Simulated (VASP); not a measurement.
# Ta (Im-3m) in VASP: single point with r2SCAN

Aim: the single point of Ta with r2SCAN.

All numbers are computed with VASP 6.6.1; they aren't measurements. Logs are shortened: lines on timing, memory, paths and dates and some standing lists are left out, and cuts for length are marked.

## 1. The cell of the first run

It takes space group Im-3m (No. 229, cubic). The conventional cell has a = 3.305 Å, b = 3.305 Å, c = 3.305 Å, α = 90.00°, β = 90.00°, γ = 90.00°. Ta (site symmetry m-3m) has 14 Ta at 2.86 to 3.30 Å within 3.8 Å.

## 2. Single point, r2SCAN

File POSCAR:

```
Ta
1.0
   -1.6522773193      1.6522773193      1.6522773193
    1.6522773193     -1.6522773193      1.6522773193
    1.6522773193      1.6522773193     -1.6522773193
Ta
1
Direct
    0.0000000000      0.0000000000      0.0000000000
```

File INCAR.step1:

```
SYSTEM = Ta
PREC = Accurate ; ENCUT = 520
ISMEAR = 0 ; SIGMA = 0.1
LREAL = .False. ; LASPH = .True.
NELM = 80 ; NBANDS = 12
GGA = PE ; ALGO = Normal
EDIFF = 1E-4 ; LWAVE = .True.
LCHARG = .False.
```

File INCAR.step2:

```
SYSTEM = Ta
PREC = Accurate ; ENCUT = 520
EDIFF = 1E-7 ; ISMEAR = 0
SIGMA = 0.1 ; LREAL = .False.
LASPH = .True. ; NELM = 80
ALGO = Normal ; ISIF = 2
LWAVE = .False. ; LCHARG = .False.
METAGGA = R2SCAN ; LMIXTAU = .True.
NBANDS = 12 ; ISTART = 1
```

File KPOINTS:

```
Automatic mesh
0
Gamma
  18 18 18
  0 0 0
```

Potentials or basis: VASP PAW PBE potentials, release 64 (Ta_pv).

The run is started by

```bash
$ cat potpaw_PBE.64/Ta_pv/POTCAR > POTCAR
$ cp INCAR.step1 INCAR
$ mpirun -np 1 vasp_std > vasp.out
$ cp INCAR.step2 INCAR
$ mpirun -np 1 vasp_std > vasp.out
```

OUTCAR:

```text
SYSTEM = Ta
   PREC = Accurate
   ENCUT = 520
   EDIFF = 1E-7
   ISMEAR = 0
   LREAL = .False.
   LASPH = .True.
   NELM = 80
   ISIF = 2
   METAGGA = R2SCAN
   ISTART = 1

 ion  position               nearest neighbor table
   1  0.000  0.000  0.000-

  LATTYP: Found a body centered cubic cell.
 ALAT       =     3.3045546386

  Lattice vectors:

 A1 = (  -1.6522773193,   1.6522773193,   1.6522773193)
 A2 = (   1.6522773193,  -1.6522773193,   1.6522773193)
 A3 = (   1.6522773193,   1.6522773193,  -1.6522773193)

Analysis of symmetry for initial positions (statically):
=====================================================================
 Subroutine PRICEL returns:
 Original cell was already a primitive cell.

 Routine SETGRP: Setting up the symmetry group for a
 body centered cubic supercell.

 Subroutine GETGRP returns: Found 48 space group operations
 (whereof 48 operations were pure point group operations)
 out of a pool of 48 trial point group operations.

The static configuration has the point symmetry O_h .

Analysis of symmetry for dynamics (positions and initial velocities):
=====================================================================
 Subroutine PRICEL returns:
 Original cell was already a primitive cell.

 Routine SETGRP: Setting up the symmetry group for a
 body centered cubic supercell.

 Subroutine GETGRP returns: Found 48 space group operations
 (whereof 48 operations were pure point group operations)
 out of a pool of 48 trial point group operations.

The dynamic configuration has the point symmetry O_h .

 Subroutine INISYM returns: Found 48 space group operations
 (whereof 48 operations are pure point group operations),
 and found     1 'primitive' translations

----------------------------------------------------------------------------------------

                                     Primitive cell

  volume of cell :      18.0430

  direct lattice vectors                    reciprocal lattice vectors
    -1.652277319  1.652277319  1.652277319     0.000000000  0.302612639  0.302612639
     1.652277319 -1.652277319  1.652277319     0.302612639  0.000000000  0.302612639
     1.652277319  1.652277319 -1.652277319     0.302612639  0.302612639  0.000000000

  length of vectors
     2.861828265  2.861828265  2.861828265     0.427958898  0.427958898  0.427958898

  position of ions in fractional coordinates (direct lattice)
     0.000000000  0.000000000  0.000000000

  ion indices of the primitive-cell ions
   primitive index   ion index
                 1           1

----------------------------------------------------------------------------------------

 KPOINTS: Automatic mesh

Automatic generation of k-mesh.
 Grid dimensions read from file:
 generate k-points for:   18   18   18

 Generating k-lattice:

  Cartesian coordinates                     Fractional coordinates (reciprocal lattice)
     0.000000000  0.016811813  0.016811813     0.055555556  0.000000000  0.000000000
     0.016811813  0.000000000  0.016811813     0.000000000  0.055555556  0.000000000
     0.016811813  0.016811813  0.000000000     0.000000000  0.000000000  0.055555556

  Length of vectors
     0.023775494  0.023775494  0.023775494

  Shift w.r.t. Gamma in fractional coordinates (k-lattice)
     0.000000000  0.000000000  0.000000000

 Subroutine IBZKPT returns following result:
 ===========================================

 Found    195 irreducible k-points:

 Following reciprocal coordinates:
            Coordinates               Weight
  0.000000  0.000000  0.000000      1.000000
  0.055556  0.000000  0.000000     12.000000
  0.111111  0.000000  0.000000     12.000000
  0.166667  0.000000  0.000000     12.000000
  0.222222  0.000000  0.000000     12.000000
  0.277778  0.000000  0.000000     12.000000
[... 16 lines left out ...]
  0.333333  0.111111  0.000000     48.000000
  0.388889  0.111111 -0.000000     48.000000
 [... further k-points ...]
   k-points           NKPTS =    195   k-points in BZ     NKDIM =    195   number of bands    NBANDS=     12
   number of dos      NEDOS =    301   number of ions     NIONS =      1
   total plane-waves  NPLWV =  13824
   dimension x,y,z NGX =    24 NGY =   24 NGZ =   24
   dimension x,y,z NGXF=    48 NGYF=   48 NGZF=   48
   ions per type =               1
   NGX,Y,Z   is equivalent  to a cutoff of  13.94, 13.94, 13.94 a.u.
   NGXF,Y,Z  is equivalent  to a cutoff of  27.88, 27.88, 27.88 a.u.
 SYSTEM =  Ta
   PREC   = accura    normal or accurate (medium, high low for compatibility)
   ISTART =      1    job   : 0-new  1-cont  2-samecut
   ICHARG =      0    charge: 1-file 2-atom 10-const
   ISPIN  =      1    spin polarized calculation?
   LNONCOLLINEAR =      F non collinear calculations
   LSORBIT =      F    spin-orbit coupling
   LASPH  =      T    aspherical Exc in radial PAW
   ENCUT  =  520.0 eV  38.22 Ry    6.18 a.u.   5.32  5.32  5.32*2*pi/ulx,y,z
   NELM   =     80;   NELMIN=  2; NELMDL=  0     # of ELM steps
   EDIFF  = 0.1E-06   stopping-criterion for ELM
   LREAL  =      F    real-space projection
   EDIFFG = 0.1E-05   stopping-criterion for IOM
   NSW    =      0    number of steps for IOM
   IBRION =     -1    ionic relax: 0-MD 1-quasi-New 2-CG
   NFREE  =      0    steps in history (QN), initial steepest desc. (CG)
   ISIF   =      2    stress and relaxation
   ISYM   =      2    0-nonsym 1-usesym 2-fastsym
   POTIM  = 0.5000    time-step for ionic-motion
   TEBEG  =    0.0;   TEEND  =   0.0 temperature during run
   PSTRESS=    0.0 pullay stress
   NELECT =      11.0000    total number of electrons
   NUPDOWN=      -1.0000    fix difference up-down
   EMIN   =  10.00;   EMAX   =-10.00  energy-range for DOS
   EFERMI =   0.00;   METHOD = LEGACY
   ISMEAR =     0;   SIGMA  =   0.10  broadening in eV -4-tet -1-fermi 0-gaus
   EFERMI_NEDOS =   21; number of points for ismear=-14 and -15
   IALGO  =     38    algorithm
   IMIX   =      4    mixing-type and parameters
     AMIX     =   0.40;   BMIX     =  1.00
     AMIX_MAG =   1.60;   BMIX_MAG =  1.00
  volume/ion in A,a.u.               =      18.04       121.76
  Fermi-wavevector in a.u.,A,eV,Ry     =   1.388149  2.623221 26.217855  1.926958
  Thomas-Fermi vector in A             =   2.512303
   LORBIT       =      0    0 simple, 1 ext, 2 COOP (PROOUT), +10 PAW based schemes
   METAGGA = R2SCAN    functional components
   LHFCALC =     F    Hartree Fock is set to
   AEXX    =    0.0000 exact exchange contribution
   IVDW    =     0    specifies the selected vdW correction
   LEPSILON=     F    determine dielectric tensor
   LRPA    =     F    only Hartree local field effects (RPA)
 non-spin polarized calculation
 Gauss-broadening in eV      SIGMA  =   0.10
  energy-cutoff  :      520.00
  volume of cell :       18.04
 maximum number of plane-waves:       498
 NGX is ok and might be reduce to    24
   NGX = 11   NGY = 11   NGZ = 11

 number of electron      11.0000002 magnetization

 Free energy of the ion-electron system (eV)
  ---------------------------------------------------
  ext. energy  EPLUGINS =         0.00000000
  ---------------------------------------------------
  free energy    TOTEN  =       -48.58295998 eV

  energy without entropy =      -48.57744005  energy(sigma->0) =      -48.58020002

 E-fermi :   5.3114     XC(G=0): -13.7611

 val. band max:        5.3067043068   @ k =   0.3333   0.1111   0.0000
 cond. band min:       5.3425037566   @ k =   0.1111   0.1111   0.0000
 fundamental gap:      0.0357994499
 Fermi energy:         5.3114484002

 k-point     1 :       0.0000    0.0000    0.0000
  band No.  band energies     occupation
      1     -28.9180      2.00000
      2     -28.9180      2.00000
      3     -28.9180      2.00000
      4      -3.0119      2.00000
      5       6.1525      0.00000
      6       6.1525      0.00000
      7       6.1525      0.00000
      8       9.6357      0.00000
      9       9.6357      0.00000
     10      17.4157      0.00000
     11      21.0797      0.00000
     12      21.0797      0.00000

 k-point     2 :       0.0556    0.0000    0.0000
  band No.  band energies     occupation
      1     -28.9584      2.00000
      2     -28.9302      2.00000
      3     -28.9182      2.00000
      4      -2.8677      2.00000
      5       6.0567      0.00000
      6       6.1237      0.00000
      7       6.2923      0.00000
      8       9.4775      0.00000
      9       9.6345      0.00000
     10      17.4157      0.00000
     11      21.2097      0.00000
     12      21.3335      0.00000

 k-point     3 :       0.1111    0.0000    0.0000
  band No.  band energies     occupation
      1     -29.0735      2.00000
      2     -28.9654      2.00000
      3     -28.9189      2.00000
      4      -2.4495      2.00000
      5       5.7930      0.00000
      6       6.0045      0.00000
      7       6.7072      0.00000
      8       9.1456      0.00000
      9       9.6397      0.00000
     10      17.4156      0.00000
     11      21.5335      0.00000
     12      22.0691      0.00000

 k-point     4 :       0.1667    0.0000    0.0000
  band No.  band energies     occupation
      1     -29.2461      2.00000
      2     -29.0189      2.00000
      3     -28.9199      2.00000
      4      -1.8037      2.00000
      5       5.4189      0.12844
      6       5.7407      0.00000
      7       7.3840      0.00000
      8       8.9132      0.00000
      9       9.6720      0.00000
     10      17.4155      0.00000
     11      21.8037      0.00000
     12      23.2213      0.00000

 k-point     5 :       0.2222    0.0000    0.0000
  band No.  band energies     occupation
      1     -29.4521      2.00000
      2     -29.0838      2.00000
      3     -28.9212      2.00000
      4      -1.0161      2.00000
      5       5.0005      1.99999
      6       5.3878      0.28029
      7       8.2984      0.00000
      8       8.9190      0.00000
      9       9.7532      0.00000
     10      17.4153      0.00000
     11      21.5781      0.00000
     12      23.3237      0.00000
[... 228 lines left out ...]
      1     -29.6924      2.00000
      2     -29.1644      2.00000
      3     -28.9720      2.00000
      4       0.1360      2.00000
      5       4.5523      2.00000
      6       4.8467      2.00000
      7       8.7169      0.00000
      8       9.9612      0.00000
      9      10.2631      0.00000
     10      17.4147      0.00000
     11      20.8029      0.00000
     12      22.3726      0.00000

 k-point    22 :       0.2778    0.1111    0.0000
  band No.  band energies     occupation
      1     -29.8565      2.00000
      2     -29.2408      2.00000
      3     -28.9757      2.00000
      4       0.7613      2.00000
      5       4.2351      2.00000
      6       4.8890      2.00000
      7       8.9961      0.00000
      8      10.3887      0.00000
      9      11.2257      0.00000
     10      17.4134      0.00000
     11      19.5667      0.00000
     12      21.0188      0.00000

 k-point    23 :       0.3333    0.1111    0.0000
  band No.  band energies     occupation
      1     -29.9868      2.00000
      2     -29.3037      2.00000
      3     -28.9782      2.00000
      4       1.0773      2.00000
      5       4.0062      2.00000
      6       5.3067      1.05349
      7       9.2618      0.00000
      8      10.5152      0.00000
      9      12.4733      0.00000
     10      17.4089      0.00000
     11      18.4251      0.00000
     12      19.7200      0.00000

 k-point    24 :       0.3889    0.1111   -0.0000
  band No.  band energies     occupation
      1     -30.0703      2.00000
      2     -29.3448      2.00000
      3     -28.9797      2.00000
      4       1.1628      2.00000
      5       3.8652      2.00000
      6       5.8703      0.00000
      7       9.3486      0.00000
      8      10.6937      0.00000
      9      13.4895      0.00000
     10      17.3341      0.00000
     11      17.5219      0.00000
     12      18.9322      0.00000

 [... further k-points ...]

------------------------ aborting loop because EDIFF is reached ----------------------------------------

  FORCE on cell =-STRESS in cart. coord.  units (eV):
  Direction    XX          YY          ZZ          XY          YZ          ZX
  --------------------------------------------------------------------------------------
  -------------------------------------------------------------------------------------
  Total        0.0718921      0.0718921      0.0718921     -0.0000000     -0.0000000     -0.0000000
  in kB        6.3838574      6.3838574      6.3838574     -0.0000000     -0.0000000     -0.0000000
  external PRESSURE =       6.3838574 kB  Pullay stress =       0.0000000 kB

 VOLUME and BASIS-vectors are now :
 -----------------------------------------------------------------------------
  energy-cutoff  :      520.00
  volume of cell :       18.04
      direct lattice vectors                 reciprocal lattice vectors
    -1.652277319  1.652277319  1.652277319     0.000000000  0.302612639  0.302612639
     1.652277319 -1.652277319  1.652277319     0.302612639  0.000000000  0.302612639
     1.652277319  1.652277319 -1.652277319     0.302612639  0.302612639  0.000000000

 POSITION                                       TOTAL-FORCE (eV/Angst)
 -----------------------------------------------------------------------------------
      0.00000      0.00000      0.00000        -0.000000     -0.000000      0.000000
 -----------------------------------------------------------------------------------
    total drift:                               -0.000000      0.000000      0.000000

  FREE ENERGIE OF THE ION-ELECTRON SYSTEM (eV)
  ---------------------------------------------------
  free  energy   TOTEN  =       -48.5829599824 eV

  energy  without entropy=      -48.5774400539  energy(sigma->0) =      -48.58020002
```

Run time: 3.7 min. Hardware: 1 thread of Intel Xeon 8259CL, shared host; peak memory 0.17 GiB.

What came out:

```
Free energy            : -48.5830 eV
Pressure               : 0.6 GPa
Band gap on the k mesh : zero (an odd number of electrons rules out a gap without spin polarisation)
```

Caveat: the PAW data sets were made with another functional, which shifts forces and pressure a little; spin-orbit coupling is left out, which moves the levels of the heavy elements.

The gap in the log of VASP goes by the Fermi energy; the results here count the filled bands.